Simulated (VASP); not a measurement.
## TiNi: single point with PBEsol

TiNi:

```
CELL_PARAMETERS angstrom
4.08604 0.00000 0.00000
0.00000 2.85620 0.00000
0.00000 0.00000 4.58676
ATOMIC_POSITIONS crystal
Ni 0.75051 0.99178 0.82252
Ni 0.25102 0.99379 0.17476
Ti 0.75456 0.49544 0.27874
Ti 0.24966 0.48123 0.71813
```

This cell differs from its parent crystal: atoms moved at random.

| Quantity | Value |
| --- | --- |
| Program | VASP 6.6.1 |
| Task | single point |
| Functional | PBEsol |
| Potentials or basis | VASP PAW PBE potentials, release 64 (Ni, Ti_sv) |
| Cutoff | 520 eV |
| k mesh | 7 × 9 × 6 |
| Occupations | fermi-dirac, width 0.05 eV |
| Spin | collinear spin, ferromagnetic start |
| Starting moments | [1.0, 1.0, 1.0, 1.0] μB |
| Dipole correction | no |
| Further INCAR settings | ALGO = Normal; EDIFF = 1e-07; NBANDS = 34 |

The pressure is -3.4 GPa and the largest force is 0.300 eV/Å. The band gap on the k mesh is zero (filled and empty bands overlap), the net moment is 0.00 μB per cell and the valence electrons inside the program's atomic spheres are Ni 9.42; Ti 10.28.

Forces in eV/Å, atoms in the order of the input:
```
Ni  -0.002 -0.056 -0.149
Ni   0.043 -0.044  0.145
Ti  -0.103  0.009 -0.275
Ti   0.062  0.092  0.279
```

Stress tensor (GPa, compression positive):
```
-2.97  0.00 -0.05
 0.00 -4.11 -0.73
-0.05 -0.73 -3.05
```

Levels at points of the mesh, in eV from the Fermi level:
Spin up:
```
           k point  band 18  band 19  band 20  band 21  band 22  band 23  band 24  band 25  band 26  band 27
(0.00, 0.00, 0.00)    -1.65    -1.40    -1.10    -0.31     0.23     0.25     0.56     1.27     2.27     2.53
(0.00, 0.00, 0.50)    -1.88    -1.57    -1.55    -0.74     0.14     0.34     0.38     0.41     1.34     1.83
```
Spin down:
| k point | band 18 | band 19 | band 20 | band 21 | band 22 | band 23 | band 24 | band 25 | band 26 | band 27 |
| --- | --- | --- | --- | --- | --- | --- | --- | --- | --- | --- |
| (0.00, 0.00, 0.00) | -1.65 | -1.40 | -1.10 | -0.31 | 0.23 | 0.25 | 0.56 | 1.27 | 2.27 | 2.53 |
| (0.00, 0.00, 0.50) | -1.88 | -1.57 | -1.55 | -0.74 | 0.14 | 0.34 | 0.38 | 0.41 | 1.34 | 1.83 |

It took 13 min on 1 thread of Oxide Virtual Turin-like Processor, on a shared host, peak memory 0.52 GiB.

Caveat: the cell differs from its parent crystal (atoms moved at random); the cell stands under tension; the PAW data sets were made with another functional, which shifts forces and pressure a little.
